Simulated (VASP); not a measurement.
# VPbF3 (P4mm) in VASP: single point with r2SCAN+U

Aim: the single point of VPbF3 with r2SCAN+U.

Everything below comes from runs of VASP 6.6.1. Logs are shortened: lines on timing, memory, paths and dates and some standing lists are left out, and cuts for length are marked.

### Step 1. The cell of the first run

Symmetry: P4mm, No. 99, tetragonal system. The conventional cell has a = 3.757 Å, b = 3.757 Å, c = 5.318 Å, α = 90.00°, β = 90.00°, γ = 90.00°. Pb (site symmetry 4mm) has 8 F at 2.67 to 2.78 Å and 4 V at 3.51 Å within 3.6 Å. Within 2.6 Å of V (site symmetry 4mm) lie 5 F at 1.99 to 2.11 Å. Within 2.7 Å of F (site symmetry 4mm) lie 1 V at 1.99 Å and 4 Pb at 2.67 Å. Within 2.8 Å of F (site symmetry 2mm) lie 2 V at 2.11 Å and 4 F at 2.66 Å and 2 Pb at 2.78 Å.

### Step 2. Single point, r2SCAN+U

Input file POSCAR:

```
VPbF3
1.0
    3.7572796018      0.0000000000      0.0000000000
    0.0000000000      3.7572796018      0.0000000000
    0.0000000000      0.0000000000      5.3182327818
Pb V F
1 1 3
Direct
    0.0000000000      0.0000000000      0.0873547058
    0.5000000000      0.5000000000      0.5196180145
    0.5000000000      0.5000000000      0.1455044535
    0.5000000000      0.0000000000      0.7011614131
    0.0000000000      0.5000000000      0.7011614131
```

Input file INCAR.step1:

```
SYSTEM = VPbF3
  ALGO = Normal
  EDIFF = 1E-5
  ENCUT = 660
  GGA = PE
  GGA_COMPAT = .FALSE.
  ISMEAR = -1
  LASPH = .TRUE.
  LCHARG = .FALSE.
  LDAU = .TRUE.
  LDAUJ = 0 0 0
  LDAUL = -1 2 -1
  LDAUTYPE = 2
  LDAUU = 0 3.77 0
  LMAXMIX = 4
  LREAL = .FALSE.
  LWAVE = .TRUE.
  NBANDS = 32
  NELM = 200
  PREC = Accurate
  SIGMA = 0.1
```

Input file INCAR.step2:

```
SYSTEM = VPbF3
  ALGO = Normal
  EDIFF = 1E-6
  ENCUT = 660
  GGA_COMPAT = .FALSE.
  ISIF = 2
  ISMEAR = -1
  ISTART = 1
  LASPH = .TRUE.
  LCHARG = .FALSE.
  LDAU = .TRUE.
  LDAUJ = 0 0 0
  LDAUL = -1 2 -1
  LDAUPRINT = 1
  LDAUTYPE = 2
  LDAUU = 0 3.77 0
  LMAXMIX = 4
  LMIXTAU = .TRUE.
  LREAL = .FALSE.
  LWAVE = .FALSE.
  METAGGA = R2SCAN
  NBANDS = 32
  NELM = 200
  PREC = Accurate
  SIGMA = 0.1
```

Input file KPOINTS:

```
k-points
0
G
  8 8 7
  0 0 0
```

Potentials or basis: VASP PAW PBE potentials, release 64 (Pb_d, V_sv, F).

Started as:

```console
cat potpaw_PBE.64/Pb_d/POTCAR potpaw_PBE.64/V_sv/POTCAR potpaw_PBE.64/F/POTCAR > POTCAR
cp INCAR.step1 INCAR
mpirun -np 1 vasp_std > vasp.out
cp INCAR.step2 INCAR
mpirun -np 1 vasp_std > vasp.out
```

OUTCAR:

```text
SYSTEM = VPbF3
   EDIFF = 1E-6
   ENCUT = 660
   ISIF = 2
   ISMEAR = -1
   ISTART = 1
   LASPH = .TRUE.
   LREAL = .FALSE.
   METAGGA = R2SCAN
   NELM = 200
   PREC = Accurate

 ion  position               nearest neighbor table
   1  0.000  0.000  0.087-   3 2.67   3 2.67   3 2.67   3 2.67   5 2.78   5 2.78   4 2.78   4 2.78
                             2 3.51   2 3.51   2 3.51   2 3.51
   2  0.500  0.500  0.520-   3 1.99   4 2.11   5 2.11   4 2.11   5 2.11   1 3.51   1 3.51   1 3.51
                             1 3.51
   3  0.500  0.500  0.146-   2 1.99   1 2.67   1 2.67   1 2.67   1 2.67
   4  0.500  0.000  0.701-   2 2.11   2 2.11   1 2.78   1 2.78
   5  0.000  0.500  0.701-   2 2.11   2 2.11   1 2.78   1 2.78

  LATTYP: Found a simple tetragonal cell.
 ALAT       =     3.7572796018
 C/A-ratio  =     1.4154477030

  Lattice vectors:

 A1 = (   3.7572796018,   0.0000000000,   0.0000000000)
 A2 = (   0.0000000000,   3.7572796018,   0.0000000000)
 A3 = (   0.0000000000,   0.0000000000,   5.3182327818)

Analysis of symmetry for initial positions (statically):
=====================================================================
 Subroutine PRICEL returns:
 Original cell was already a primitive cell.

 Routine SETGRP: Setting up the symmetry group for a
 simple tetragonal supercell.

 Subroutine GETGRP returns: Found  8 space group operations
 (whereof  8 operations were pure point group operations)
 out of a pool of 16 trial point group operations.

The static configuration has the point symmetry C_4v.

Analysis of symmetry for dynamics (positions and initial velocities):
=====================================================================
 Subroutine PRICEL returns:
 Original cell was already a primitive cell.

 Routine SETGRP: Setting up the symmetry group for a
 simple tetragonal supercell.

 Subroutine GETGRP returns: Found  8 space group operations
 (whereof  8 operations were pure point group operations)
 out of a pool of 16 trial point group operations.

The dynamic configuration has the point symmetry C_4v.

 Subroutine INISYM returns: Found  8 space group operations
 (whereof  8 operations are pure point group operations),
 and found     1 'primitive' translations

----------------------------------------------------------------------------------------

                                     Primitive cell

  volume of cell :      75.0783

  direct lattice vectors                    reciprocal lattice vectors
     3.757279602  0.000000000  0.000000000     0.266150009  0.000000000  0.000000000
     0.000000000  3.757279602  0.000000000     0.000000000  0.266150009  0.000000000
     0.000000000  0.000000000  5.318232782     0.000000000  0.000000000  0.188032386

  length of vectors
     3.757279602  3.757279602  5.318232782     0.266150009  0.266150009  0.188032386

  position of ions in fractional coordinates (direct lattice)
     0.000000000  0.000000000  0.087354706
     0.500000000  0.500000000  0.519618014
     0.500000000  0.500000000  0.145504454
     0.500000000  0.000000000  0.701161413
     0.000000000  0.500000000  0.701161413

  ion indices of the primitive-cell ions
   primitive index   ion index
                 1           1
                 2           2
                 3           3
                 4           4
                 5           5

[... 55 lines left out ...]
   total plane-waves  NPLWV =  49152
   dimension x,y,z NGX =    32 NGY =   32 NGZ =   48
   dimension x,y,z NGXF=    64 NGYF=   64 NGZF=   96
   ions per type =               1   1   3
   NGX,Y,Z   is equivalent  to a cutoff of  14.16, 14.16, 15.00 a.u.
   NGXF,Y,Z  is equivalent  to a cutoff of  28.32, 28.32, 30.01 a.u.
 SYSTEM =  VPbF3
   PREC   = accura    normal or accurate (medium, high low for compatibility)
   ISTART =      1    job   : 0-new  1-cont  2-samecut
   ICHARG =      0    charge: 1-file 2-atom 10-const
   ISPIN  =      1    spin polarized calculation?
   LNONCOLLINEAR =      F non collinear calculations
   LSORBIT =      F    spin-orbit coupling
   LASPH  =      T    aspherical Exc in radial PAW
   ENCUT  =  660.0 eV  48.51 Ry    6.96 a.u.   7.87  7.87 11.14*2*pi/ulx,y,z
   NELM   =    200;   NELMIN=  2; NELMDL=  0     # of ELM steps
   EDIFF  = 0.1E-05   stopping-criterion for ELM
   LREAL  =      F    real-space projection
   EDIFFG = 0.1E-04   stopping-criterion for IOM
   NSW    =      0    number of steps for IOM
   IBRION =     -1    ionic relax: 0-MD 1-quasi-New 2-CG
   NFREE  =      0    steps in history (QN), initial steepest desc. (CG)
   ISIF   =      2    stress and relaxation
   ISYM   =      2    0-nonsym 1-usesym 2-fastsym
   POTIM  = 0.5000    time-step for ionic-motion
   TEBEG  =    0.0;   TEEND  =   0.0 temperature during run
   PSTRESS=    0.0 pullay stress
   NELECT =      48.0000    total number of electrons
   NUPDOWN=      -1.0000    fix difference up-down
   EMIN   =  10.00;   EMAX   =-10.00  energy-range for DOS
   EFERMI =   0.00;   METHOD = LEGACY
   ISMEAR =    -1;   SIGMA  =   0.10  broadening in eV -4-tet -1-fermi 0-gaus
   EFERMI_NEDOS =   21; number of points for ismear=-14 and -15
   IALGO  =     38    algorithm
   IMIX   =      4    mixing-type and parameters
     AMIX     =   0.40;   BMIX     =  1.00
     AMIX_MAG =   1.60;   BMIX_MAG =  1.00
  volume/ion in A,a.u.               =      15.02       101.33
  Fermi-wavevector in a.u.,A,eV,Ry     =   1.410318  2.665115 27.061954  1.988998
  Thomas-Fermi vector in A             =   2.532284
   LORBIT       =      0    0 simple, 1 ext, 2 COOP (PROOUT), +10 PAW based schemes
 LDA+U is selected, type is set to LDAUTYPE =  2
   angular momentum for each species LDAUL =    -1    2   -1
   U (eV)           for each species LDAUU =   0.0  3.8  0.0
   J (eV)           for each species LDAUJ =   0.0  0.0  0.0
   METAGGA = R2SCAN    functional components
   LHFCALC =     F    Hartree Fock is set to
   AEXX    =    0.0000 exact exchange contribution
   IVDW    =     0    specifies the selected vdW correction
   LEPSILON=     F    determine dielectric tensor
   LRPA    =     F    only Hartree local field effects (RPA)
 non-spin polarized calculation
  energy-cutoff  :      660.00
  volume of cell :       75.08
 maximum number of plane-waves:      2912
 NGX is ok and might be reduce to    32
   NGX = 15   NGY = 15   NGZ = 23

atom =   2  type =  2  l = 2

 onsite density matrix

spin component  1

  0.8856  0.0000  0.0000  0.0000 -0.0000
  0.0000  0.1906 -0.0000  0.0000  0.0000
  0.0000 -0.0000  0.1099  0.0000  0.0000
  0.0000  0.0000  0.0000  0.1906 -0.0000
 -0.0000  0.0000  0.0000 -0.0000  0.0639

spin component  2

  0.8856  0.0000  0.0000  0.0000 -0.0000
  0.0000  0.1906 -0.0000  0.0000  0.0000
  0.0000 -0.0000  0.1099  0.0000  0.0000
  0.0000  0.0000  0.0000  0.1906 -0.0000
 -0.0000  0.0000  0.0000 -0.0000  0.0639

 occupancies and eigenvectors

  o =  0.0639  v =  0.0000  0.0000  0.0000  0.0000 -1.0000  0.0000  0.0000  0.0000  0.0000  0.0000      0.0000  0.0000  0.0000  0.0000  0.0000  0.0000  0.0000  0.0000  0.0000  0.0000
  o =  0.0639  v =  0.0000  0.0000  0.0000  0.0000  0.0000  0.0000  0.0000  0.0000  0.0000 -1.0000      0.0000  0.0000  0.0000  0.0000  0.0000  0.0000  0.0000  0.0000  0.0000  0.0000
  o =  0.1099  v =  0.0000  0.0000  1.0000 -0.0000  0.0000  0.0000  0.0000  0.0000  0.0000  0.0000      0.0000  0.0000  0.0000  0.0000  0.0000  0.0000  0.0000  0.0000  0.0000  0.0000
  o =  0.1099  v =  0.0000  0.0000  0.0000  0.0000  0.0000  0.0000  0.0000  1.0000 -0.0000  0.0000      0.0000  0.0000  0.0000  0.0000  0.0000  0.0000  0.0000  0.0000  0.0000  0.0000
  o =  0.1906  v =  0.0000  0.0000  0.0000  0.0000  0.0000  0.0000  0.9079 -0.0000  0.4192  0.0000      0.0000  0.0000  0.0000  0.0000  0.0000  0.0000  0.0000  0.0000  0.0000  0.0000
  o =  0.1906  v =  0.0000  0.9079 -0.0000  0.4192  0.0000  0.0000  0.0000  0.0000  0.0000  0.0000      0.0000  0.0000  0.0000  0.0000  0.0000  0.0000  0.0000  0.0000  0.0000  0.0000
  o =  0.1906  v =  0.0000  0.0000  0.0000  0.0000  0.0000  0.0000  0.4192 -0.0000 -0.9079 -0.0000      0.0000  0.0000  0.0000  0.0000  0.0000  0.0000  0.0000  0.0000  0.0000  0.0000
  o =  0.1906  v =  0.0000  0.4192 -0.0000 -0.9079 -0.0000  0.0000  0.0000  0.0000  0.0000  0.0000      0.0000  0.0000  0.0000  0.0000  0.0000  0.0000  0.0000  0.0000  0.0000  0.0000
  o =  0.8856  v =  1.0000  0.0000  0.0000  0.0000  0.0000  0.0000  0.0000  0.0000  0.0000  0.0000      0.0000  0.0000  0.0000  0.0000  0.0000  0.0000  0.0000  0.0000  0.0000  0.0000
  o =  0.8856  v =  0.0000  0.0000  0.0000  0.0000  0.0000  1.0000  0.0000  0.0000  0.0000  0.0000      0.0000  0.0000  0.0000  0.0000  0.0000  0.0000  0.0000  0.0000  0.0000  0.0000

 number of electron      48.0000023 magnetization

 Free energy of the ion-electron system (eV)
  ---------------------------------------------------
  ext. energy  EPLUGINS =         0.00000000
  ---------------------------------------------------
  free energy    TOTEN  =       -86.00789583 eV

  energy without entropy =      -85.89347780  energy(sigma->0) =      -85.95068682

 E-fermi :   6.3108     XC(G=0): -10.9762

 val. band max:        6.3105960318   @ k =   0.3750   0.3750   0.1429
 cond. band min:       6.3250882075   @ k =   0.2500   0.0000   0.1429
 fundamental gap:      0.0144921757
 Fermi energy:         6.3108113066

 k-point     1 :       0.0000    0.0000    0.0000
  band No.  band energies     occupation
      1     -62.0076      2.00000
      2     -35.7432      2.00000
      3     -34.2416      2.00000
      4     -34.2415      2.00000
      5     -21.1647      2.00000
      6     -20.3740      2.00000
[... 829 lines left out ...]
     31      12.6523      0.00000
     32      14.0972      0.00000

 [... further k-points ...]

------------------------ aborting loop because EDIFF is reached ----------------------------------------

  FORCE on cell =-STRESS in cart. coord.  units (eV):
  Direction    XX          YY          ZZ          XY          YZ          ZX
  --------------------------------------------------------------------------------------
  -------------------------------------------------------------------------------------
  Total       -0.3284356     -0.3284356      0.0945691      0.0000000      0.0000000     -0.0000000
  in kB       -7.0088453     -7.0088453      2.0181130      0.0000000      0.0000000     -0.0000000
  external PRESSURE =      -3.9998592 kB  Pullay stress =       0.0000000 kB

 VOLUME and BASIS-vectors are now :
 -----------------------------------------------------------------------------
  energy-cutoff  :      660.00
  volume of cell :       75.08
      direct lattice vectors                 reciprocal lattice vectors
     3.757279602  0.000000000  0.000000000     0.266150009  0.000000000  0.000000000
     0.000000000  3.757279602  0.000000000     0.000000000  0.266150009  0.000000000
     0.000000000  0.000000000  5.318232782     0.000000000  0.000000000  0.188032386

 POSITION                                       TOTAL-FORCE (eV/Angst)
 -----------------------------------------------------------------------------------
      0.00000      0.00000      0.46457        -0.000000     -0.000000      0.101051
      1.87864      1.87864      2.76345         0.000000      0.000000     -0.061260
      1.87864      1.87864      0.77383        -0.000000      0.000000      0.050431
      1.87864      0.00000      3.72894        -0.000000     -0.000000     -0.045111
      0.00000      1.87864      3.72894        -0.000000     -0.000000     -0.045111
 -----------------------------------------------------------------------------------
    total drift:                                0.000000     -0.000000     -0.003717

  FREE ENERGIE OF THE ION-ELECTRON SYSTEM (eV)
  ---------------------------------------------------
  free  energy   TOTEN  =       -86.0078958323 eV

  energy  without entropy=      -85.8934777998  energy(sigma->0) =      -85.95068682
```

Wall time 20 min (1 thread of Oxide Virtual Turin-like, shared host); peak memory 0.32 GiB.

What came out:

```yaml
Free_energy: -86.0079 eV
Pressure: -0.4 GPa
Largest_force: 0.101 eV/Å
Band_gap_on_the_k_mesh: zero (bands 24 and 25 overlap by 1.15 eV)
```

Forces on the atoms (eV/Å):
```
Pb   0.000  0.000  0.101
V    0.000  0.000 -0.061
F    0.000  0.000  0.050
F    0.000  0.000 -0.045
F    0.000  0.000 -0.045
```

Levels at points of the mesh, in eV from the Fermi level:
| k point | band 21 | band 22 | band 23 | band 24 | band 25 | band 26 | band 27 | band 28 |
| --- | --- | --- | --- | --- | --- | --- | --- | --- |
| (0.00, 0.00, 0.00) | -5.75 | -5.75 | -1.81 | 0.69 | 1.16 | 1.16 | 1.66 | 2.64 |
| (0.50, 0.00, 0.00) | -6.57 | -5.12 | -1.55 | -1.21 | -0.26 | 0.94 | 1.23 | 2.19 |
| (0.50, 0.50, 0.00) | -6.44 | -5.14 | -1.89 | 0.04 | 0.04 | 0.74 | 1.43 | 1.43 |

Eigenvalues of the final occupation matrices:
```
    site  spin  trace               eigenvalues
site 2 d     1   1.44  0.06 0.11 0.19 0.19 0.89
site 2 d     2   1.44  0.06 0.11 0.19 0.19 0.89
```

Caveat: the PAW data sets were made with another functional, which shifts forces and pressure a little; spin-orbit coupling is left out, which moves the levels of the heavy elements; the run has no spin polarisation; U without spin polarisation on a metal has little footing.
